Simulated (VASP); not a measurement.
# W3N in VASP: further runs

Runs on W3N. Level: PBEsol. Tasks: single point.

Program: VASP 6.6.1. These are calculated values, not measurements. Logs are shortened: lines on timing, memory, paths and dates and some standing lists are left out, and cuts for length are marked.

## 1. The cell of the first run

The cell holds a slab with vacuum, 4 atoms: a = 2.827 Å, b = 2.827 Å, c = 21.649 Å, α = 90.00°, β = 90.00°, γ = 120.00°.

## 2. Single point, PBEsol, collinear spin, ferromagnetic start

File INCAR:

```
ALGO = Normal
DIPOL = 0.5 0.5 0.366
EDIFF = 1E-6
ENCUT = 520
GGA = PS
GGA_COMPAT = F
IDIPOL = 3
ISIF = 2
ISMEAR = 0
ISPIN = 2
LASPH = T
LCHARG = F
LDIPOL = T
LMAXMIX = 4
LORBIT = 11
LREAL = F
LWAVE = F
MAGMOM = 0 0 0 3
NBANDS = 36
NELM = 200
NELMDL = -8
PREC = Accurate
SIGMA = 0.1
```

File KPOINTS:

```
k-points
0
Gamma
  12 12 1
```

File POSCAR:

```
W3N
1.0
    2.8270069230      0.0000000000      0.0000000000
   -1.4135034615      2.4482598120      0.0000000000
    0.0000000000      0.0000000000     21.6494001869
W N
3 1
Direct
    0.6666666667      0.3333333333      0.1847626246
    0.3333333333      0.6666666667      0.2921453723
    0.0000000000      0.0000000000      0.3995214700
    0.3333333333     -0.3333333333      0.5884412537
```

Potentials or basis: VASP PAW PBE potentials, release 64 (W_sv, N).

On the command line:

```
$ cat potpaw_PBE.64/W_sv/POTCAR potpaw_PBE.64/N/POTCAR > POTCAR
$ mpirun -np 1 vasp_std > vasp.out
```

OUTCAR:

```text
EDIFF = 1E-6
   ENCUT = 520
   GGA = PS
   ISIF = 2
   ISMEAR = 0
   ISPIN = 2
   LASPH = T
   LORBIT = 11
   LREAL = F
   NELM = 200
   NELMDL = -8
   PREC = Accurate

 ion  position               nearest neighbor table
   1  0.667  0.333  0.185-   2 2.84   2 2.84   2 2.84
   2  0.333  0.667  0.292-   3 2.84   3 2.84   3 2.84   1 2.84   1 2.84   1 2.84
   3  0.000  0.000  0.400-   2 2.84   2 2.84   2 2.84
   4  0.333  0.667  0.588-

  LATTYP: Found a hexagonal cell.
 ALAT       =     2.8270069230
 C/A-ratio  =     7.6580640856

  Lattice vectors:

 A1 = (   2.8270069230,   0.0000000000,   0.0000000000)
 A2 = (  -1.4135034615,   2.4482598120,   0.0000000000)
 A3 = (   0.0000000000,   0.0000000000,  21.6494001869)

Analysis of symmetry for initial positions (statically):
=====================================================================
 Subroutine PRICEL returns:
 Original cell was already a primitive cell.

 Routine SETGRP: Setting up the symmetry group for a
 hexagonal supercell.

 Subroutine GETGRP returns: Found  6 space group operations
 (whereof  6 operations were pure point group operations)
 out of a pool of 24 trial point group operations.

The static configuration has the point symmetry C_3v.

Analysis of symmetry for dynamics (positions and initial velocities):
=====================================================================
 Subroutine PRICEL returns:
 Original cell was already a primitive cell.

 Routine SETGRP: Setting up the symmetry group for a
 hexagonal supercell.

 Subroutine GETGRP returns: Found  6 space group operations
 (whereof  6 operations were pure point group operations)
 out of a pool of 24 trial point group operations.

The dynamic configuration has the point symmetry C_3v.

Analysis of structural, dynamic, and magnetic symmetry:
=====================================================================
 Subroutine PRICEL returns:
 Original cell was already a primitive cell.

 Routine SETGRP: Setting up the symmetry group for a
 hexagonal supercell.

 Subroutine GETGRP returns: Found  6 space group operations
 (whereof  6 operations were pure point group operations)
 out of a pool of 24 trial point group operations.

The overall configuration has the point symmetry C_3v.

 Subroutine INISYM returns: Found  6 space group operations
 (whereof  6 operations are pure point group operations),
 and found     1 'primitive' translations

----------------------------------------------------------------------------------------

                                     Primitive cell

  volume of cell :     149.8409

  direct lattice vectors                    reciprocal lattice vectors
     2.827006923  0.000000000  0.000000000     0.353731005  0.204226691  0.000000000
    -1.413503461  2.448259812  0.000000000     0.000000000  0.408453382  0.000000000
     0.000000000  0.000000000 21.649400187     0.000000000  0.000000000  0.046190656

  length of vectors
     2.827006923  2.827006923 21.649400187     0.408453382  0.408453382  0.046190656

  position of ions in fractional coordinates (direct lattice)
     0.666666667  0.333333333  0.184762625
     0.333333333  0.666666667  0.292145372
     0.000000000  0.000000000  0.399521470
     0.333333333  0.666666667  0.588441254

  ion indices of the primitive-cell ions
   primitive index   ion index
                 1           1
                 2           2
                 3           3
                 4           4

----------------------------------------------------------------------------------------

 KPOINTS: k-points

Automatic generation of k-mesh.
 Grid dimensions read from file:
 generate k-points for:   12   12    1

 Generating k-lattice:

  Cartesian coordinates                     Fractional coordinates (reciprocal lattice)
     0.029477584  0.017018891  0.000000000     0.083333333  0.000000000  0.000000000
     0.000000000  0.034037782  0.000000000     0.000000000  0.083333333  0.000000000
     0.000000000  0.000000000  0.046190656     0.000000000  0.000000000  1.000000000

  Length of vectors
     0.034037782  0.034037782  0.046190656

  Shift w.r.t. Gamma in fractional coordinates (k-lattice)
     0.000000000  0.000000000  0.000000000

 Subroutine IBZKPT returns following result:
 ===========================================

 Found     19 irreducible k-points:

 Following reciprocal coordinates:
            Coordinates               Weight
  0.000000  0.000000  0.000000      1.000000
  0.083333  0.000000  0.000000      6.000000
  0.166667  0.000000  0.000000      6.000000
  0.250000  0.000000  0.000000      6.000000
  0.333333 -0.000000  0.000000      6.000000
  0.416667 -0.000000  0.000000      6.000000
[... 11 lines left out ...]
  0.333333  0.250000  0.000000     12.000000
  0.333333  0.333333  0.000000      2.000000
   k-points           NKPTS =     19   k-points in BZ     NKDIM =     19   number of bands    NBANDS=     36
   number of dos      NEDOS =    301   number of ions     NIONS =      4
   total plane-waves  NPLWV =  93312
   dimension x,y,z NGX =    24 NGY =   24 NGZ =  162
   dimension x,y,z NGXF=    48 NGYF=   48 NGZF=  324
   ions per type =               3   1
   NGX,Y,Z   is equivalent  to a cutoff of  14.11, 14.11, 12.44 a.u.
   NGXF,Y,Z  is equivalent  to a cutoff of  28.23, 28.23, 24.88 a.u.
 SYSTEM =  unknown system
   PREC   = accura    normal or accurate (medium, high low for compatibility)
   ISTART =      0    job   : 0-new  1-cont  2-samecut
   ICHARG =      2    charge: 1-file 2-atom 10-const
   ISPIN  =      2    spin polarized calculation?
   LNONCOLLINEAR =      F non collinear calculations
   LSORBIT =      F    spin-orbit coupling
   LASPH  =      T    aspherical Exc in radial PAW
   ENCUT  =  520.0 eV  38.22 Ry    6.18 a.u.   5.26  5.26 40.25*2*pi/ulx,y,z
   NELM   =    200;   NELMIN=  2; NELMDL= -8     # of ELM steps
   EDIFF  = 0.1E-05   stopping-criterion for ELM
   LREAL  =      F    real-space projection
   EDIFFG = 0.1E-04   stopping-criterion for IOM
   NSW    =      0    number of steps for IOM
   IBRION =     -1    ionic relax: 0-MD 1-quasi-New 2-CG
   NFREE  =      0    steps in history (QN), initial steepest desc. (CG)
   ISIF   =      2    stress and relaxation
   ISYM   =      2    0-nonsym 1-usesym 2-fastsym
   POTIM  = 0.5000    time-step for ionic-motion
   TEBEG  =    0.0;   TEEND  =   0.0 temperature during run
   PSTRESS=    0.0 pullay stress
   NELECT =      47.0000    total number of electrons
   NUPDOWN=      -1.0000    fix difference up-down
   EMIN   =  10.00;   EMAX   =-10.00  energy-range for DOS
   EFERMI =   0.00;   METHOD = LEGACY
   ISMEAR =     0;   SIGMA  =   0.10  broadening in eV -4-tet -1-fermi 0-gaus
   EFERMI_NEDOS =   21; number of points for ismear=-14 and -15
   IALGO  =     38    algorithm
   IMIX   =      4    mixing-type and parameters
     AMIX     =   0.40;   BMIX     =  1.00
     AMIX_MAG =   1.60;   BMIX_MAG =  1.00
  volume/ion in A,a.u.               =      37.46       252.79
  Fermi-wavevector in a.u.,A,eV,Ry     =   1.112322  2.101985 16.833961  1.237261
  Thomas-Fermi vector in A             =   2.248895
   LORBIT       =     11    0 simple, 1 ext, 2 COOP (PROOUT), +10 PAW based schemes
   GGA     = PS    functional components
   LHFCALC =     F    Hartree Fock is set to
   AEXX    =    0.0000 exact exchange contribution
   IVDW    =     0    specifies the selected vdW correction
   LEPSILON=     F    determine dielectric tensor
   LRPA    =     F    only Hartree local field effects (RPA)
 spin polarized calculation
 Gauss-broadening in eV      SIGMA  =   0.10
  energy-cutoff  :      520.00
  volume of cell :      149.84
 maximum number of plane-waves:      4055
 NGX is ok and might be reduce to    24
   NGX = 11   NGY = 11   NGZ = 81

 dipolmoment           0.000000      0.000000     -0.008738 electrons x Angstroem

 number of electron      47.0000006 magnetization       2.9572733

 dipolmoment           0.000000      0.000000      0.037582 electrons x Angstroem

 Free energy of the ion-electron system (eV)
  ---------------------------------------------------
  ext. energy  EPLUGINS =         0.00000000
  ---------------------------------------------------
  free energy    TOTEN  =       -40.39237076 eV

  energy without entropy =      -40.37158365  energy(sigma->0) =      -40.38197721

 E-fermi :   0.2993     XC(G=0):  -6.3496

 val. band max:        0.2587743912   @ k =   0.0833   0.0000   0.0000
 cond. band min:       0.3055308565   @ k =   0.5000   0.0000   0.0000
 fundamental gap:      0.0467564653
 Fermi energy:         0.2993336083

 spin component 1

 k-point     1 :       0.0000    0.0000    0.0000
  band No.  band energies     occupation
      1     -73.4456      1.00000
      2     -73.3768      1.00000
      3     -73.3518      1.00000
      4     -38.1249      1.00000
      5     -37.7260      1.00000
      6     -37.2750      1.00000
[... 711 lines left out ...]
     34       7.8162      0.00000
     35       9.4716      0.00000
 Fermi energy:         0.2993336083

 spin component 2

 k-point     1 :       0.0000    0.0000    0.0000
  band No.  band energies     occupation
      1     -73.4451      1.00000
      2     -73.3764      1.00000
      3     -73.3477      1.00000
      4     -38.1221      1.00000
      5     -37.7227      1.00000
      6     -37.2719      1.00000
[... 711 lines left out ...]
     34       7.8217      0.00000
     35       9.4900      0.00000
 [bands above 35 left out]

------------------------ aborting loop because EDIFF is reached ----------------------------------------

 vacuum level on the upper side and lower side of the slab       (xc-potential included)         0.394        -0.580

  FORCE on cell =-STRESS in cart. coord.  units (eV):
  Direction    XX          YY          ZZ          XY          YZ          ZX
  --------------------------------------------------------------------------------------
  -------------------------------------------------------------------------------------
  Total       -6.3602380     -6.3602380     -0.2770892      0.0000000      0.0000000     -0.0000000
  in kB      -68.0070135    -68.0070135     -2.9627833      0.0000000      0.0000000     -0.0000000
  external PRESSURE =     -46.3256035 kB  Pullay stress =       0.0000000 kB

 VOLUME and BASIS-vectors are now :
 -----------------------------------------------------------------------------
  energy-cutoff  :      520.00
  volume of cell :      149.84
      direct lattice vectors                 reciprocal lattice vectors
     2.827006923  0.000000000  0.000000000     0.353731005  0.204226691  0.000000000
    -1.413503461  2.448259812  0.000000000     0.000000000  0.408453382  0.000000000
     0.000000000  0.000000000 21.649400187     0.000000000  0.000000000  0.046190656

 POSITION                                       TOTAL-FORCE (eV/Angst)
 -----------------------------------------------------------------------------------
      1.41350      0.81609      4.00000         0.000000      0.000000     -0.049566
     -0.00000      1.63217      6.32477         0.000000     -0.000000      0.031099
      0.00000      0.00000      8.64940         0.000000      0.000000      0.113096
     -0.00000      1.63217     12.73940        -0.000000      0.000000     -0.094629
 -----------------------------------------------------------------------------------
    total drift:                                0.000000     -0.000000     -0.000306

  FREE ENERGIE OF THE ION-ELECTRON SYSTEM (eV)
  ---------------------------------------------------
  free  energy   TOTEN  =       -40.3923707635 eV

  energy  without entropy=      -40.3715836517  energy(sigma->0) =      -40.38197721

 vacuum level on the upper side and lower side of the slab         6.189         5.163

 total charge

# of ion       s       p       d       tot
------------------------------------------
    1        2.420   6.215   3.319  11.954
    2        2.403   6.332   3.324  12.059
    3        2.420   6.212   3.319  11.951
    4        1.356   1.930   0.000   3.287
--------------------------------------------------
tot          8.600  20.689   9.962  39.250

 magnetization (x)

# of ion       s       p       d       tot
------------------------------------------
    1        0.001   0.002   0.014   0.016
    2        0.000   0.001   0.000   0.001
    3       -0.000  -0.004  -0.002  -0.007
    4        0.047   1.901   0.000   1.948
--------------------------------------------------
tot          0.048   1.899   0.012   1.959
```

Wall time 12 min (1 thread of Oxide Virtual Turin-like, shared host); peak memory 0.4 GiB.

Results:

- Free energy: -40.3924 eV
- Largest force: 0.113 eV/Å
- Net moment: 2.96 μB per cell
- Site moments: W +0.02, +0.00, -0.01; N +1.95 μB
- Valence electrons inside the program's atomic spheres: W 11.95, 12.06 (each value once); N 3.29

Forces on the atoms (eV/Å):
```
W    0.000  0.000 -0.050
W    0.000  0.000  0.031
W    0.000  0.000  0.113
N    0.000  0.000 -0.095
```

Caveat: the PAW data sets were made with another functional, which shifts forces and pressure a little; spin-orbit coupling is left out, which moves the levels of the heavy elements.

(Part 1 of 2 ends here.)
